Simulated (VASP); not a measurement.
# HfB2 (P6/mmm) in VASP: notebook

HfB2 is run at these levels: PBE; tasks: single point.

All numbers are computed with VASP 6.6.1; they aren't measurements. Logs are shortened: lines on timing, memory, paths and dates and some standing lists are left out, and cuts for length are marked.

## Step 1: The cell of the first run

It takes space group P6/mmm (No. 191, hexagonal). The conventional cell has a = 3.140 Å, b = 3.140 Å, c = 3.480 Å, α = 90.00°, β = 90.00°, γ = 120.00°. Within 3.3 Å of Hf (site symmetry 6/mmm) lie 12 B at 2.51 Å and 6 Hf at 3.14 Å. B (site symmetry -6m2) has 3 B at 1.81 Å within 2.4 Å.

## Step 2: Single point, PBE

Input file INCAR:

```
SYSTEM = HfB2
PREC = Accurate
ENCUT = 500
EDIFF = 1E-6
ISMEAR = 1
SIGMA = 0.1
LREAL = .FALSE.
LASPH = .TRUE.
NELM = 120
ALGO = Normal
ISIF = 2
LWAVE = .FALSE.
LCHARG = .FALSE.
GGA = PE
NBANDS = 15
GGA_COMPAT = .FALSE.
```

Input file KPOINTS:

```
regular mesh
0
G
  12 12 9
  0 0 0
```

Input file POSCAR:

```
HfB2
1.0
    3.1400000000      0.0000000000      0.0000000000
   -1.5700000000      2.7193197700      0.0000000000
    0.0000000000      0.0000000000      3.4800000000
Hf B
1 2
Direct
    0.0000000000      0.0000000000      0.0000000000
    0.3333333333      0.6666666667      0.5000000000
    0.6666666667      0.3333333333      0.5000000000
```

Potentials or basis: VASP PAW PBE potentials, release 64 (Hf_pv, B).

On the command line:

```console
$ cat potpaw_PBE.64/Hf_pv/POTCAR potpaw_PBE.64/B/POTCAR > POTCAR
$ mpirun -np 1 vasp_std > vasp.out
```

OUTCAR:

```text
SYSTEM = HfB2
   PREC = Accurate
   ENCUT = 500
   EDIFF = 1E-6
   ISMEAR = 1
   LREAL = .FALSE.
   LASPH = .TRUE.
   NELM = 120
   ISIF = 2
   GGA = PE

 ion  position               nearest neighbor table
   1  0.000  0.000  0.000-   2 2.51   3 2.51   2 2.51   3 2.51   3 2.51   3 2.51   2 2.51   2 2.51
                             3 2.51   3 2.51   2 2.51   2 2.51
   2  0.333  0.667  0.500-   3 1.81   3 1.81   3 1.81   1 2.51   1 2.51   1 2.51   1 2.51   1 2.51
                             1 2.51
   3  0.667  0.333  0.500-   2 1.81   2 1.81   2 1.81   1 2.51   1 2.51   1 2.51   1 2.51   1 2.51
                             1 2.51

  LATTYP: Found a hexagonal cell.
 ALAT       =     3.1400000000
 C/A-ratio  =     1.1082802548

  Lattice vectors:

 A1 = (   3.1400000000,   0.0000000000,   0.0000000000)
 A2 = (  -1.5700000000,   2.7193197700,   0.0000000000)
 A3 = (   0.0000000000,   0.0000000000,   3.4800000000)

Analysis of symmetry for initial positions (statically):
=====================================================================
 Subroutine PRICEL returns:
 Original cell was already a primitive cell.

 Routine SETGRP: Setting up the symmetry group for a
 hexagonal supercell.

 Subroutine GETGRP returns: Found 24 space group operations
 (whereof 24 operations were pure point group operations)
 out of a pool of 24 trial point group operations.

The static configuration has the point symmetry D_6h.

Analysis of symmetry for dynamics (positions and initial velocities):
=====================================================================
 Subroutine PRICEL returns:
 Original cell was already a primitive cell.

 Routine SETGRP: Setting up the symmetry group for a
 hexagonal supercell.

 Subroutine GETGRP returns: Found 24 space group operations
 (whereof 24 operations were pure point group operations)
 out of a pool of 24 trial point group operations.

The dynamic configuration has the point symmetry D_6h.

 Subroutine INISYM returns: Found 24 space group operations
 (whereof 24 operations are pure point group operations),
 and found     1 'primitive' translations

----------------------------------------------------------------------------------------

                                     Primitive cell

  volume of cell :      29.7146

  direct lattice vectors                    reciprocal lattice vectors
     3.140000000  0.000000000  0.000000000     0.318471338  0.183869512  0.000000000
    -1.570000000  2.719319770  0.000000000     0.000000000  0.367739025  0.000000000
     0.000000000  0.000000000  3.480000000     0.000000000  0.000000000  0.287356322

[... 100 lines left out ...]
   ISMEAR =     1;   SIGMA  =   0.10  broadening in eV -4-tet -1-fermi 0-gaus
   EFERMI_NEDOS =   21; number of points for ismear=-14 and -15
   IALGO  =     38    algorithm
   IMIX   =      4    mixing-type and parameters
     AMIX     =   0.40;   BMIX     =  1.00
     AMIX_MAG =   1.60;   BMIX_MAG =  1.00
  volume/ion in A,a.u.               =       9.90        66.84
  Fermi-wavevector in a.u.,A,eV,Ry     =   1.331860  2.516850 24.134693  1.773850
  Thomas-Fermi vector in A             =   2.460838
   LORBIT       =      0    0 simple, 1 ext, 2 COOP (PROOUT), +10 PAW based schemes
   GGA     = PE    functional components
   LHFCALC =     F    Hartree Fock is set to
   AEXX    =    0.0000 exact exchange contribution
   IVDW    =     0    specifies the selected vdW correction
   LEPSILON=     F    determine dielectric tensor
   LRPA    =     F    only Hartree local field effects (RPA)
 non-spin polarized calculation
 Methfessel and Paxton  Order N= 1 SIGMA  =   0.10
  energy-cutoff  :      500.00
  volume of cell :       29.71
 maximum number of plane-waves:       772
 NGX is ok and might be reduce to    24

 number of electron      15.9999998 magnetization

 Free energy of the ion-electron system (eV)
  ---------------------------------------------------
  ext. energy  EPLUGINS =         0.00000000
  ---------------------------------------------------
  free energy    TOTEN  =       -26.40302904 eV

  energy without entropy =      -26.40312201  energy(sigma->0) =      -26.40306003

 E-fermi :   7.8182     XC(G=0): -12.5966

 val. band max:        7.7855658542   @ k =   0.1667   0.1667   0.1111
 cond. band min:       7.8642917698   @ k =   0.1667   0.1667   0.2222
 fundamental gap:      0.0787259156
 Fermi energy:         7.8181711477

 k-point     1 :       0.0000    0.0000    0.0000
  band No.  band energies     occupation
      1     -22.9677      2.00000
      2     -22.4682      2.00000
      3     -22.4682      2.00000
      4      -6.0828      2.00000
      5       4.6666      2.00000
      6       4.7740      2.00000
      7       4.7740      2.00000
      8       4.8907      2.00000
      9      11.6949      0.00000
     10      11.6949      0.00000
     11      12.3319      0.00000
     12      12.3319      0.00000
     13      12.6618      0.00000
     14      12.6618      0.00000
[... 401 lines left out ...]
      2     -22.8972      2.00000
      3     -22.5978      2.00000
      4      -3.8355      2.00000
      5       0.7240      2.00000
      6       3.7549      2.00000
      7       4.2516      2.00000
      8       5.2697      2.00000
      9       9.8354      0.00000
     10      10.7187      0.00000
     11      11.2074      0.00000
     12      12.6484      0.00000
     13      14.3875      0.00000
     14      15.9648      0.00000
     15      18.6502      0.00000

 [... further k-points ...]

------------------------ aborting loop because EDIFF is reached ----------------------------------------

  FORCE on cell =-STRESS in cart. coord.  units (eV):
  Direction    XX          YY          ZZ          XY          YZ          ZX
  --------------------------------------------------------------------------------------
  -------------------------------------------------------------------------------------
  Total        0.1529652      0.1529652      0.2321188      0.0000000      0.0000000      0.0000000
  in kB        8.2477234      8.2477234     12.5156036      0.0000000      0.0000000      0.0000000
  external PRESSURE =       9.6703501 kB  Pullay stress =       0.0000000 kB

 VOLUME and BASIS-vectors are now :
 -----------------------------------------------------------------------------
  energy-cutoff  :      500.00
  volume of cell :       29.71
      direct lattice vectors                 reciprocal lattice vectors
     3.140000000  0.000000000  0.000000000     0.318471338  0.183869512  0.000000000
    -1.570000000  2.719319770  0.000000000     0.000000000  0.367739025  0.000000000
     0.000000000  0.000000000  3.480000000     0.000000000  0.000000000  0.287356322

 POSITION                                       TOTAL-FORCE (eV/Angst)
 -----------------------------------------------------------------------------------
      0.00000      0.00000      0.00000         0.000000      0.000000      0.000000
     -0.00000      1.81288      1.74000         0.000000      0.000000      0.000000
      1.57000      0.90644      1.74000        -0.000000      0.000000      0.000000
 -----------------------------------------------------------------------------------
    total drift:                               -0.000000      0.000000      0.000000

  FREE ENERGIE OF THE ION-ELECTRON SYSTEM (eV)
  ---------------------------------------------------
  free  energy   TOTEN  =       -26.4030290354 eV

  energy  without entropy=      -26.4031220051  energy(sigma->0) =      -26.40306003
```

OSZICAR:

```text
N       E                     dE             d eps       ncg     rms          rms(c)
DAV:   1     0.266623110960E+02    0.26662E+02   -0.78337E+03  2850   0.982E+02
DAV:   2    -0.273495059357E+02   -0.54012E+02   -0.50449E+02  3775   0.213E+02
DAV:   3    -0.287725038436E+02   -0.14230E+01   -0.14179E+01  3697   0.256E+01
DAV:   4    -0.287782937032E+02   -0.57899E-02   -0.57883E-02  3333   0.202E+00
DAV:   5    -0.287783294172E+02   -0.35714E-04   -0.35713E-04  3697   0.139E-01    0.525E+01
DAV:   6    -0.265215013710E+02    0.22568E+01   -0.27809E+00  3431   0.120E+01    0.384E+01
DAV:   7    -0.264704188333E+02    0.51083E-01   -0.95656E-01  3669   0.714E+00    0.117E+01
DAV:   8    -0.264076409583E+02    0.62778E-01   -0.24280E-01  3389   0.372E+00    0.168E+00
DAV:   9    -0.264031880819E+02    0.44529E-02   -0.19630E-02  3326   0.113E+00    0.380E-01
DAV:  10    -0.264030239547E+02    0.16413E-03   -0.77459E-04  3564   0.230E-01    0.263E-01
DAV:  11    -0.264030313146E+02   -0.73599E-05   -0.51105E-05  3480   0.537E-02    0.897E-02
DAV:  12    -0.264030289314E+02    0.23832E-05   -0.31151E-06  3319   0.129E-02    0.149E-02
DAV:  13    -0.264030290354E+02   -0.10399E-06   -0.20238E-07  1607   0.378E-03
   1 F= -.26403029E+02 E0= -.26403060E+02  d E =0.929697E-04
```

stdout:

```text
POSCAR found type information on POSCAR HfB
 POSCAR found :  2 types and       3 ions
 scaLAPACK will be used
 LDA part: xc-table for (Slater+PW92), standard interpolation
 POSCAR, INCAR and KPOINTS ok, starting setup
 FFT: planning ... GRIDC
 FFT: planning ... GRID_SOFT
 FFT: planning ... GRID
 WAVECAR not read
 entering main loop
```

Wall time 26 s (1 thread of Intel Xeon 8481C, shared host); peak memory 0.17 GiB.

Results:

```
Free energy            : -26.4030 eV
Pressure               : 1.0 GPa
Band gap on the k mesh : zero (bands 8 and 9 overlap by 1.37 eV)
```

Stress tensor (GPa, compression positive):
```
0.82 0.00 0.00
0.00 0.82 0.00
0.00 0.00 1.25
```

Caveat: spin-orbit coupling is left out, which moves the levels of the heavy elements.

## Step 3: Single point, PBE

Input file INCAR:

```
PREC = Accurate
ENCUT = 500
EDIFF = 1E-6
ISMEAR = 1
SIGMA = 0.1
LREAL = False
LASPH = True
NELM = 120
ALGO = Normal
ISIF = 2
LWAVE = False
LCHARG = False
GGA = PE
NBANDS = 15
GGA_COMPAT = False
```

Input file KPOINTS:

```
Automatic mesh
0
Gamma
  12 12 9
```

Input file POSCAR:

```
HfB2
1.0
    3.0796003453      0.0000000000      0.0000000000
   -1.5398001726      2.6670121346      0.0000000000
    0.0000000000      0.0000000000      3.6178438706
Hf B
1 2
Direct
    0.0000000000      0.0000000000      0.0000000000
    0.3333333333      0.6666666667      0.5000000000
    0.6666666667      0.3333333333      0.5000000000
```

Potentials or basis: VASP PAW PBE potentials, release 64 (Hf_pv, B).

On the command line:

```console
$ cat potpaw_PBE.64/Hf_pv/POTCAR potpaw_PBE.64/B/POTCAR > POTCAR
$ mpirun -np 1 vasp_std > vasp.out
```

It took 43 s on 1 thread of Intel Xeon 8481C, shared host; peak memory 0.17 GiB.

Results (log left out):

| Quantity | Value |
| --- | --- |
| Free energy | -26.3268 eV |
| Pressure | 2.5 GPa |
| Band gap on the k mesh | zero (bands 8 and 9 overlap by 1.75 eV) |

Stress tensor (GPa, compression positive):
```
  9.64   0.00   0.00
  0.00   9.64   0.00
  0.00   0.00 -11.74
```

Levels at points of the mesh, in eV from the Fermi level:
```csv
k point,band 6,band 7,band 8,band 9,band 10,band 11
"(0.00, 0.00, 0.00)",-3.36,-2.56,-2.56,4.00,4.00,4.07
"(0.50, 0.00, 0.00)",-4.57,-3.40,-2.93,1.84,2.58,5.31
```

Caveat: the stress differs along the axes, from -12 to 10 GPa; spin-orbit coupling is left out, which moves the levels of the heavy elements.

The gap in the log of VASP goes by the Fermi energy; the results here count the filled bands.